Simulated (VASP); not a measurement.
Runs of VASP 6.6.1 on HgTe. The typed cell holds 6 atoms: a = 4.642 Å, b = 4.598 Å, c = 10.348 Å, α = 90.32°, β = 90.02°, γ = 120.17°. 

```csv
k mesh,gap on the mesh (eV),pressure (GPa),largest force (eV/Å)
1 × 1 × 1,(b),18.9,(a)
4 × 4 × 2,0.32,0.7,2.61
6 × 6 × 2,0.32,(c),2.61
2 × 2 × 1,0.35,3.3,2.65
```

Alike in all rows: task single point; level PBEsol; potentials or basis VASP PAW PBE potentials, release 64 (Hg, Te); no spin polarisation; cell as given; cutoff (eV) 520; smearing gaussian 0.02 eV.

**Question.** Estimate the missing entries.

**Answer.** (a) 2.88; (b) 0.71; (c) 0.6.

Caveats: some runs use coarse meshes; the PAW data sets were made with another functional, which shifts forces and pressure a little; spin-orbit coupling is left out, which moves the levels of the heavy elements.

A k mesh can miss the band edges, and the runs leave out spin-orbit coupling on Hg, Te.

Run times: 4 timed runs behind this (PBEsol single point; inputs of 6 atoms) needed 18 s to 10 min of wall time each, on one MPI rank of AMD EPYC 7571 or Intel Xeon 6975P-C. Launch command of the longest: `mpirun -np 1 vasp_std > vasp.out`. The hosts were shared, so the times are rough.
